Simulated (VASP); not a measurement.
# BiO (R3m) in VASP: further runs

BiO is run at these levels: PBE; tasks: single point, relaxation of the atoms.

All numbers are computed with VASP 6.6.1; they aren't measurements. Logs are shortened: lines on timing, memory, paths and dates and some standing lists are left out, and cuts for length are marked.

## (1) The cell of the first run

The structure is trigonal, space group R3m (No. 160). Conventional cell: a = 4.000 Å, b = 4.000 Å, c = 9.367 Å, α = 90.00°, β = 90.00°, γ = 120.00°. Within 3.2 Å of Bi (site symmetry 3m) lie 4 O at 2.41 to 2.44 Å. Within 3.2 Å of O (site symmetry 3m) lie 4 Bi at 2.41 to 2.44 Å.

## (2) Single point, PBE

The input, INCAR:

```
PREC     = Accurate       # precision mode
ENCUT    = 600            # plane-wave cutoff, eV
EDIFF    = 1E-6           # SCF threshold, eV
ISMEAR   = -5             # smearing method
SIGMA    = 0.1            # smearing width, eV
LREAL    = False          # projectors in reciprocal space
LASPH    = True           # aspherical terms in the spheres
NELM     = 120            # most SCF steps
ALGO     = Normal         # electronic algorithm
ISIF     = 2              # what is computed and relaxed
LWAVE    = False          # write WAVECAR
LCHARG   = False          # write CHGCAR
GGA      = PE             # functional
NBANDS   = 18             # bands
GGA_COMPAT= False
```

The input, KPOINTS:

```
Automatic mesh
0
Gamma
  6 6 6
```

The input, POSCAR:

```
BiO
1.0
    1.9998985427      1.1546419620      3.1223286876
   -1.9998985427      1.1546419620      3.1223286876
    0.0000000000     -2.3092839240      3.1223286876
Bi O
1 1
Direct
    0.0072720000      0.0072720000      0.0072720000
    0.2677280000      0.2677280000      0.2677280000
```

Potentials or basis: VASP PAW PBE potentials, release 64 (Bi_d, O).

Run with:

```
cat potpaw_PBE.64/Bi_d/POTCAR potpaw_PBE.64/O/POTCAR > POTCAR
mpirun -np 1 vasp_std > vasp.out
```

OUTCAR:

```text
PREC = Accurate
   ENCUT = 600
   EDIFF = 1E-6
   ISMEAR = -5
   LREAL = False
   LASPH = True
   NELM = 120
   ISIF = 2
   GGA = PE

 ion  position               nearest neighbor table
   1  0.007  0.007  0.007-   2 2.41   2 2.41   2 2.41   2 2.44
   2  0.268  0.268  0.268-   1 2.41   1 2.41   1 2.41   1 2.44

  LATTYP: Found a trigonal (rhomboedric) cell.
 ALAT       =     3.8835201396
 COS(alpha) =     0.4696106438

  Lattice vectors:

 A1 = (   1.9998985427,   1.1546419620,   3.1223286876)
 A2 = (  -1.9998985427,   1.1546419620,   3.1223286876)
 A3 = (   0.0000000000,  -2.3092839240,   3.1223286876)

Analysis of symmetry for initial positions (statically):
=====================================================================
 Subroutine PRICEL returns:
 Original cell was already a primitive cell.

 Routine SETGRP: Setting up the symmetry group for a
 trigonal (rhombohedral) supercell.

 Subroutine GETGRP returns: Found  6 space group operations
 (whereof  6 operations were pure point group operations)
 out of a pool of 12 trial point group operations.

The static configuration has the point symmetry C_3v.

Analysis of symmetry for dynamics (positions and initial velocities):
=====================================================================
 Subroutine PRICEL returns:
 Original cell was already a primitive cell.

 Routine SETGRP: Setting up the symmetry group for a
 trigonal (rhombohedral) supercell.

 Subroutine GETGRP returns: Found  6 space group operations
 (whereof  6 operations were pure point group operations)
 out of a pool of 12 trial point group operations.

The dynamic configuration has the point symmetry C_3v.

 Subroutine INISYM returns: Found  6 space group operations
 (whereof  6 operations are pure point group operations),
 and found     1 'primitive' translations

----------------------------------------------------------------------------------------

                                     Primitive cell

  volume of cell :      43.2599

  direct lattice vectors                    reciprocal lattice vectors
     1.999898543  1.154641962  3.122328688     0.250012683  0.144344890  0.106757925
    -1.999898543  1.154641962  3.122328688    -0.250012683  0.144344890  0.106757925
     0.000000000 -2.309283924  3.122328688     0.000000000 -0.288689779  0.106757925

  length of vectors
     3.883520140  3.883520140  3.883520140     0.307797082  0.307797082  0.307797082

  position of ions in fractional coordinates (direct lattice)
     0.007272000  0.007272000  0.007272000
     0.267728000  0.267728000  0.267728000

  ion indices of the primitive-cell ions
   primitive index   ion index
                 1           1
                 2           2

----------------------------------------------------------------------------------------

 KPOINTS: Automatic mesh

Automatic generation of k-mesh.
 Grid dimensions read from file:
 generate k-points for:    6    6    6

 Generating k-lattice:

  Cartesian coordinates                     Fractional coordinates (reciprocal lattice)
     0.041668780  0.024057482  0.017792988     0.166666667  0.000000000 -0.000000000
    -0.041668780  0.024057482  0.017792988     0.000000000  0.166666667 -0.000000000
     0.000000000 -0.048114963  0.017792988    -0.000000000 -0.000000000  0.166666667

  Length of vectors
     0.051299514  0.051299514  0.051299514

  Shift w.r.t. Gamma in fractional coordinates (k-lattice)
     0.000000000  0.000000000  0.000000000

 TETIRR: Found    108 inequivalent tetrahedra from     1296

 Subroutine IBZKPT returns following result:
 ===========================================

 Found     32 irreducible k-points:

 Following reciprocal coordinates:
            Coordinates               Weight
  0.000000  0.000000  0.000000      1.000000
  0.166667 -0.000000  0.000000      6.000000
  0.333333 -0.000000  0.000000      6.000000
  0.500000 -0.000000  0.000000      3.000000
  0.166667  0.166667  0.000000      6.000000
  0.333333  0.166667  0.000000     12.000000
[... 16 lines left out ...]
  0.500000  0.500000  0.166667      6.000000
 -0.333333  0.500000  0.166667     12.000000
 [... further k-points ...]
   k-points           NKPTS =     32   k-points in BZ     NKDIM =     32   number of bands    NBANDS=     18
   number of dos      NEDOS =    301   number of ions     NIONS =      2
   total plane-waves  NPLWV =  32768
   dimension x,y,z NGX =    32 NGY =   32 NGZ =   32
   dimension x,y,z NGXF=    64 NGYF=   64 NGZF=   64
   ions per type =               1   1
   NGX,Y,Z   is equivalent  to a cutoff of  13.70, 13.70, 13.70 a.u.
   NGXF,Y,Z  is equivalent  to a cutoff of  27.40, 27.40, 27.40 a.u.
 SYSTEM =  unknown system
   PREC   = accura    normal or accurate (medium, high low for compatibility)
   ISTART =      0    job   : 0-new  1-cont  2-samecut
   ICHARG =      2    charge: 1-file 2-atom 10-const
   ISPIN  =      1    spin polarized calculation?
   LNONCOLLINEAR =      F non collinear calculations
   LSORBIT =      F    spin-orbit coupling
   LASPH  =      T    aspherical Exc in radial PAW
   ENCUT  =  600.0 eV  44.10 Ry    6.64 a.u.   7.76  7.76  7.76*2*pi/ulx,y,z
   NELM   =    120;   NELMIN=  2; NELMDL= -5     # of ELM steps
   EDIFF  = 0.1E-05   stopping-criterion for ELM
   LREAL  =      F    real-space projection
[... 7 lines left out ...]
   TEBEG  =    0.0;   TEEND  =   0.0 temperature during run
   PSTRESS=    0.0 pullay stress
   NELECT =      21.0000    total number of electrons
   NUPDOWN=      -1.0000    fix difference up-down
   EMIN   =  10.00;   EMAX   =-10.00  energy-range for DOS
   EFERMI =   0.00;   METHOD = LEGACY
   ISMEAR =    -5;   SIGMA  =   0.10  broadening in eV -4-tet -1-fermi 0-gaus
   EFERMI_NEDOS =   21; number of points for ismear=-14 and -15
   IALGO  =     38    algorithm
   IMIX   =      4    mixing-type and parameters
     AMIX     =   0.40;   BMIX     =  1.00
     AMIX_MAG =   1.60;   BMIX_MAG =  1.00
  volume/ion in A,a.u.               =      21.63       145.97
  Fermi-wavevector in a.u.,A,eV,Ry     =   1.286628  2.431374 22.523229  1.655411
  Thomas-Fermi vector in A             =   2.418691
   LORBIT       =      0    0 simple, 1 ext, 2 COOP (PROOUT), +10 PAW based schemes
   GGA     = PE    functional components
   LHFCALC =     F    Hartree Fock is set to
   AEXX    =    0.0000 exact exchange contribution
   IVDW    =     0    specifies the selected vdW correction
   LEPSILON=     F    determine dielectric tensor
   LRPA    =     F    only Hartree local field effects (RPA)
 non-spin polarized calculation
 Fermi weights with tetrahedron method with Bloechl corrections
  energy-cutoff  :      600.00
  volume of cell :       43.26
 maximum number of plane-waves:      1458
   NGX = 15   NGY = 15   NGZ = 15

 number of electron      20.9999999 magnetization

 Free energy of the ion-electron system (eV)
  ---------------------------------------------------
  ext. energy  EPLUGINS =         0.00000000
  ---------------------------------------------------
  free energy    TOTEN  =        -9.90568075 eV

  energy without entropy =       -9.90568075  energy(sigma->0) =       -9.90568075

 E-fermi :   6.6470     XC(G=0):  -9.7687

 val. band max:        6.5146997517   @ k =  -0.3333   0.3333   0.0000
 cond. band min:       6.5883086029   @ k =  -0.1667   0.1667   0.1667
 fundamental gap:      0.0736088512
 Fermi energy:         6.6469818621

 k-point     1 :       0.0000    0.0000    0.0000
  band No.  band energies     occupation
      1     -17.2104      2.00000
      2     -17.2104      2.00000
      3     -17.1902      2.00000
      4     -17.1729      2.00000
      5     -17.1729      2.00000
      6     -12.9837      2.00000
[... 10 lines left out ...]
     17      17.0204      0.00000
     18      18.6203      0.00000

 k-point     2 :       0.1667   -0.0000    0.0000
  band No.  band energies     occupation
      1     -17.2256      2.00000
      2     -17.2040      2.00000
      3     -17.1863      2.00000
      4     -17.1726      2.00000
      5     -17.1691      2.00000
      6     -12.8282      2.00000
[... 10 lines left out ...]
     17      16.4891      0.00000
     18      19.7023      0.00000

 k-point     3 :       0.3333   -0.0000    0.0000
  band No.  band energies     occupation
      1     -17.2579      2.00000
      2     -17.1995      2.00000
      3     -17.1882      2.00000
      4     -17.1637      2.00000
      5     -17.1497      2.00000
      6     -12.4865      2.00000
[... 10 lines left out ...]
     17      17.2063      0.00000
     18      20.4430      0.00000

 k-point     4 :       0.5000   -0.0000    0.0000
  band No.  band energies     occupation
      1     -17.2741      2.00000
      2     -17.2005      2.00000
      3     -17.1906      2.00000
      4     -17.1559      2.00000
      5     -17.1383      2.00000
      6     -12.2964      2.00000
[... 10 lines left out ...]
     17      17.0719      0.00000
     18      20.3628      0.00000

 k-point     5 :       0.1667    0.1667    0.0000
  band No.  band energies     occupation
      1     -17.2375      2.00000
      2     -17.1940      2.00000
      3     -17.1807      2.00000
      4     -17.1786      2.00000
      5     -17.1671      2.00000
      6     -12.7738      2.00000
[... 10 lines left out ...]
     17      17.9804      0.00000
     18      18.9503      0.00000

 k-point     6 :       0.3333    0.1667    0.0000
  band No.  band energies     occupation
      1     -17.2652      2.00000
      2     -17.1905      2.00000
      3     -17.1772      2.00000
      4     -17.1745      2.00000
      5     -17.1510      2.00000
      6     -12.4914      2.00000
[... 307 lines left out ...]
 k-point    21 :      -0.3333    0.3333    0.1667
  band No.  band energies     occupation
      1     -17.2873      2.00000
      2     -17.1899      2.00000
      3     -17.1729      2.00000
      4     -17.1611      2.00000
      5     -17.1474      2.00000
      6     -12.1174      2.00000
[... 10 lines left out ...]
     17      19.1492      0.00000
     18      20.5064      0.00000

 k-point    22 :      -0.1667    0.3333    0.1667
  band No.  band energies     occupation
      1     -17.2831      2.00000
      2     -17.1886      2.00000
      3     -17.1750      2.00000
      4     -17.1618      2.00000
      5     -17.1494      2.00000
      6     -12.2533      2.00000
[... 10 lines left out ...]
     17      19.3624      0.00000
     18      20.5162      0.00000

 k-point    23 :       0.5000    0.5000    0.1667
  band No.  band energies     occupation
      1     -17.3083      2.00000
      2     -17.1931      2.00000
      3     -17.1667      2.00000
      4     -17.1501      2.00000
      5     -17.1393      2.00000
      6     -12.1172      2.00000
[... 10 lines left out ...]
     17      19.3151      0.00000
     18      20.7219      0.00000

 k-point    24 :      -0.3333    0.5000    0.1667
  band No.  band energies     occupation
      1     -17.3042      2.00000
      2     -17.1910      2.00000
      3     -17.1678      2.00000
      4     -17.1570      2.00000
      5     -17.1372      2.00000
      6     -12.0578      2.00000
[... 10 lines left out ...]
     17      19.3838      0.00000
     18      21.4898      0.00000

 [... further k-points ...]

------------------------ aborting loop because EDIFF is reached ----------------------------------------

  FORCE on cell =-STRESS in cart. coord.  units (eV):
  Direction    XX          YY          ZZ          XY          YZ          ZX
  --------------------------------------------------------------------------------------
  -------------------------------------------------------------------------------------
  Total        0.0400464      0.0400464      0.0622109      0.0000000     -0.0000000      0.0000000
  in kB        1.4831617      1.4831617      2.3040516      0.0000000     -0.0000000      0.0000000
  external PRESSURE =       1.7567917 kB  Pullay stress =       0.0000000 kB

 VOLUME and BASIS-vectors are now :
 -----------------------------------------------------------------------------
  energy-cutoff  :      600.00
  volume of cell :       43.26
      direct lattice vectors                 reciprocal lattice vectors
     1.999898543  1.154641962  3.122328688     0.250012683  0.144344890  0.106757925
    -1.999898543  1.154641962  3.122328688    -0.250012683  0.144344890  0.106757925
     0.000000000 -2.309283924  3.122328688     0.000000000 -0.288689779  0.106757925

 POSITION                                       TOTAL-FORCE (eV/Angst)
 -----------------------------------------------------------------------------------
      0.00000      0.00000      0.06812         0.000000      0.000000      0.011837
      0.00000      0.00000      2.50780         0.000000      0.000000     -0.011837
 -----------------------------------------------------------------------------------
    total drift:                                0.000000      0.000000     -0.000369

  FREE ENERGIE OF THE ION-ELECTRON SYSTEM (eV)
  ---------------------------------------------------
  free  energy   TOTEN  =        -9.9056807536 eV

  energy  without entropy=       -9.9056807536  energy(sigma->0) =       -9.90568075
```

Wall time 19 s (1 thread of Intel Xeon Platinum 8375C at 2.90GHz (Ice Lake), shared host); peak memory 0.19 GiB.

Results:

```yaml
Free_energy: -9.9057 eV
Pressure: 0.2 GPa
Largest_force: 0.012 eV/Å
Band_gap_on_the_k_mesh: zero (an odd number of electrons rules out a gap without spin polarisation)
```

Forces in eV/Å, atoms in the order of the input:
```
Bi   0.000  0.000  0.012
O    0.000  0.000 -0.012
```

Caveat: spin-orbit coupling is left out, which moves the levels of the heavy elements; an odd number of electrons without spin polarisation forces a metal; a magnetic or distorted state may lie lower; tetrahedron occupations give inexact forces and stress in metals.

(Part 1 of 3 ends here.)
